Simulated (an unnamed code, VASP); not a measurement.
## One calculation of Mg, two programs

File INCAR:

```
ALGO = Normal
EDIFF = 1E-8
ENCUT = 520
GGA = CA
ISIF = 2
ISMEAR = -1
LASPH = T
LCHARG = F
LEFG = T
LREAL = F
LWAVE = F
NBANDS = 9
NELM = 60
PREC = Accurate
SIGMA = 0.05
```

The input KPOINTS:

```
k-points
0
Gamma
  12 12 7
```

POSCAR

```
Mg
1.0
    3.2092715325     -0.0320927153     -0.0320927153
   -1.6324288730      2.7953570325     -0.0117467491
   -0.0521033000     -0.0521033000      5.2103300000
Mg
2
Direct
    0.3333333333      0.6666666667      0.2500000000
    0.6666666667      0.3333333333      0.7500000000
```

Input for the unnamed code:

```yaml
crystal:
  lattice:
    - [3.2092715325, -0.0320927153, -0.0320927153]
    - [-1.632428873, 2.7953570325, -0.0117467491]
    - [-0.0521033, -0.0521033, 5.21033]
  atoms:
    - { symbol: Mg, position: [0.3333333333, 0.6666666667, 0.25] }
    - { symbol: Mg, position: [0.6666666667, 0.3333333333, 0.75] }
kpoints:
  mp_grid: { grid: [12, 12, 7] }
scf:
  occupations: { method: fermi_dirac, width: 0.05 }
hamiltonian:
  xc: lda
  pseudopotentials: { kind: all_electron, datasets: crystal }
output:
  forces: true
  stress: true
  eigenvalues: true
  efg: { contact_densities: true }
```

Change from the starting cell: equal xy, yz and zx shear strains of -2 %, crystal datasets.

Alike in both runs: task electric field gradients; functional LDA; k mesh 12 × 12 × 7; occupations fermi-dirac, width 0.05 eV; no spin polarisation.

|  | VASP | unnamed code |
| --- | --- | --- |
| version | VASP 6.6.1 | unnamed code |
| potentials or method | VASP PAW LDA potentials, release 64 (Mg), cutoff 520 eV | all-electron PAW with datasets made for the crystal, scalar-relativistic |

```tsv
	VASP	unnamed code	unnamed code less VASP
pressure (GPa)	-2.8	-2.4	+0.34
traceless stress, the component that is largest in VASP (GPa)	-0.45	-0.45	0.000
rms of the force components (eV/Å)	0.009	0.009	+0.0002
size of Vzz on the site where it differs most (V/Å²)	1.1	1.2	+0.07
```

LDA's correlation is that of Perdew and Zunger in VASP and of Perdew and Wang (1992) in the unnamed code. Atom by atom the forces differ by 0.000 eV/Å (rms over components). The unnamed code ran all-electron here, and VASP with PAW potentials.

Time and hardware:

|  | unnamed code | VASP |
| --- | --- | --- |
| wall time | 8 s | not given |
| run on | 1 thread | 1 core |
| processor | Arm Neoverse V2 | Intel Xeon Platinum 8259CL (Skylake/Cascade Lake) |
| launch command | `dft run input.yaml --threads 1 --pin off --max-ram 3072MiB --backend cpu --events-out ev --progress --plain --runs-dir out` | `mpirun -np 1 vasp_std > vasp.out` |

Each time is that of a single run on a host shared with other jobs, which can slow it. A run may also have computed things that aren't shown. The unnamed code was a development build.
